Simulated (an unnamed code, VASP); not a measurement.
Cd4S3 in VASP and in the unnamed code

INCAR

```
SYSTEM = Cd4S3
ALGO = Normal
EDIFF = 1E-7
EDIFFG = -0.01
ENCUT = 600
GGA = PE
IBRION = 2
ISIF = 3
ISMEAR = 0
LASPH = .TRUE.
LCHARG = .FALSE.
LREAL = .FALSE.
LWAVE = .FALSE.
NELM = 100
NSW = 100
PREC = Accurate
SIGMA = 0.02
```

Contents of KPOINTS:

```
k-points
0
G
  6 6 6
  0 0 0
```

File POSCAR:

```
Cd4S3
1.0
    5.5679571750      0.0000000000      0.0000000000
    0.0000000000      5.5679571750      0.0000000000
    0.0000000000      0.0000000000      5.5679571750
Cd S
4 3
Direct
    0.7893312680      0.7893312680      0.2106687320
    0.7893312680      0.2106687320      0.7893312680
    0.2106687320      0.7893312680      0.7893312680
    0.2106687320      0.2106687320      0.2106687320
    0.5000000000      0.0000000000      0.5000000000
    0.0000000000      0.5000000000      0.5000000000
    0.5000000000      0.5000000000      0.0000000000
```

Input for the unnamed code:

```yaml
crystal:
  lattice:
    - [5.567957175, 0.0, 0.0]
    - [0.0, 5.567957175, 0.0]
    - [0.0, 0.0, 5.567957175]
  atoms:
    - { symbol: Cd, position: [0.789331268, 0.789331268, 0.210668732] }
    - { symbol: Cd, position: [0.789331268, 0.210668732, 0.789331268] }
    - { symbol: Cd, position: [0.210668732, 0.789331268, 0.789331268] }
    - { symbol: Cd, position: [0.210668732, 0.210668732, 0.210668732] }
    - { symbol: S, position: [0.5, 0.0, 0.5] }
    - { symbol: S, position: [0.0, 0.5, 0.5] }
    - { symbol: S, position: [0.5, 0.5, 0.0] }
basis:
  ecutwfc: 420
kpoints:
  mp_grid: { grid: [6, 6, 6] }
hamiltonian:
  xc: pbe
scf:
  occupations: { method: gaussian, width: 0.02 }
output:
  forces: true
  stress: true
  eigenvalues: true
  write_density: true
  write_potential: true
  elf: true
  volumetric_format: npy
relax:
  adjacent_minimum: "off"
  f_tol: 0.01
  max_steps: 80
  cell: { stress_tol: 0.05 }
```

Change from the starting cell: built by hand: S-deficient zincblende (ordered vacancy) (P-43m, No. 215).

Alike in both runs: task relaxation of cell and atoms; functional PBE; k mesh 6 × 6 × 6; occupations gaussian, width 0.02 eV; no spin polarisation.

|  | VASP | unnamed code |
| --- | --- | --- |
| version | VASP 6.6.1 | unnamed code |
| potentials or method | VASP PAW PBE potentials, release 64 (Cd, S) | scalar-relativistic, plane waves, PAW |
| plane-wave cutoff (eV) | 600 | 420 |
| valence electrons in the cell | 66 | 98 |

```csv
,VASP,unnamed code,unnamed code less VASP
"gap on the k mesh at the Fermi level, each at its own relaxed structure (eV)",0.58,0.60,+0.013
relaxed volume (Å³/atom),24.92,24.79,-0.126
relaxed length of the cell vector where the two differ most in proportion (Å),5.587,5.578,-0.0095
```

VASP's potentials hold 66 valence electrons a cell and the unnamed code's 98, so a difference there can come from the potentials and not from the codes.

Cost of the runs:

- unnamed code: 72 s of wall time on 1 thread of an Arm Neoverse V2, started by `dft run input.yaml --threads 1 --pin off --max-ram 2560MiB --backend cpu --events-out ev --progress --plain --runs-dir out`.

Each time is that of a single run on a host shared with other jobs, which can slow it. The unnamed code's time covers its whole relaxation, of 4 steps. The unnamed code was a development build. These times show the scale of the cost.
